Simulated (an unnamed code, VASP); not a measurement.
**Two plane-wave programs on Cu**

```
Cu
1.0
     0.00000    1.75897    1.75897
     1.75897    0.00000    1.75897
     1.75897    1.75897    0.00000
Cu
1
Direct
  0.00000 0.00000 0.00000
```

Alike in both runs: functional LDA; k mesh 20 × 20 × 20; occupations gaussian, width 0.1 eV; no spin polarisation.

The unnamed code relaxed the structure, and its values are those at the end. VASP's run is a single point on that final structure, the one shown.

```csv
,VASP,unnamed code
version,VASP 6.6.1,unnamed code
potentials or method,"VASP PAW LDA potentials, release 64 (Cu), cutoff 600 eV","scalar-relativistic, plane waves, PAW"
valence electrons in the cell,11,19
```

|  | VASP | unnamed code | unnamed code less VASP |
| --- | --- | --- | --- |
| gap on the k mesh at the Fermi level (eV) | none | none | - |
| pressure (GPa) | 1.0 | 0.0 | -0.98 |

LDA's correlation is that of Perdew and Zunger in VASP and of Perdew and Wang (1992) in the unnamed code. A gap of «none» marks a metal or a gap that the smearing closes. VASP's potentials hold 11 valence electrons a cell and the unnamed code's 19, so a difference there can come from the potentials and not from the codes.

Time and hardware:

- unnamed code: 5.2 s of wall time on 2 threads of an AMD EPYC 7R13 (Zen 3), started by `dft run input.yaml --threads 2 --pin off --max-ram 22528MiB --backend cpu --events-out ev --progress --plain --runs-dir out`.

Each time is that of a single run on a host shared with other jobs, which can slow it. The unnamed code's time covers its whole relaxation, of 5 steps. The unnamed code was a development build.
